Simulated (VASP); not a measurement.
Input of a VASP 6.6.1 run:

File INCAR:

```
SYSTEM = Cu
ALGO     = Normal         ! electronic algorithm
EDIFF    = 1E-6           ! SCF threshold, eV
EDIFFG   = -0.01          ! ionic threshold
ENCUT    = 600            ! plane-wave cutoff, eV
GGA      = PS             ! functional
IBRION   = 2              ! ionic algorithm
ISIF     = 3              ! what is computed and relaxed
ISMEAR   = -1             ! smearing method
LASPH    = .TRUE.         ! aspherical terms in the spheres
LCHARG   = .FALSE.        ! write CHGCAR
LREAL    = .FALSE.        ! projectors in reciprocal space
LWAVE    = .FALSE.        ! write WAVECAR
NELM     = 100            ! most SCF steps
NSW      = 80             ! ionic steps
PREC     = Accurate       ! precision mode
PSTRESS  = 100.0        
SIGMA    = 0.05           ! smearing width, eV
```

The input KPOINTS:

```
k-points
0
G
  11 11 11
  0 0 0
```

POSCAR

```
Cu
1.0
    1.2184636900     -3.9763780104      0.0000000000
    1.2184636900      3.9763780104      0.0000000000
    0.0000000000      0.0000000000      2.4754955235
Cu
2
Direct
    0.8661333500      0.1338666500      0.7500000000
    0.1338666500      0.8661333500      0.2500000000
```

Potentials or basis: VASP PAW PBE potentials, release 64 (Cu).

The run is started by

```console
$ cat potpaw_PBE.64/Cu/POTCAR > POTCAR
$ mpirun -np 1 vasp_std > vasp.out
```

(1) What does it give for the band gap on the k mesh?

(2) What does it give for the relaxed cell?

(3) Predict the relaxed volume.

(4) What does it give for the space group after relaxing (to 0.1 Å)?

Answers

(1) zero (bands 11 and 12 overlap by 5.59 eV).

(2) a = 4.063 Å, b = 4.063 Å, c = 2.432 Å, α = 90.00°, β = 90.00°, γ = 145.92°.

(3) 11.25 Å³/atom.

(4) Cmcm (No. 63).

Caveat: the cell is relaxed towards a set pressure, so the run minimises the enthalpy, not the energy; the PAW data sets were made with another functional, which shifts forces and pressure a little.

The PBEsol cell relaxation behind this (2 atoms in its input) took 11 min on one MPI rank of Intel Xeon 8259CL. The host was shared with other jobs.
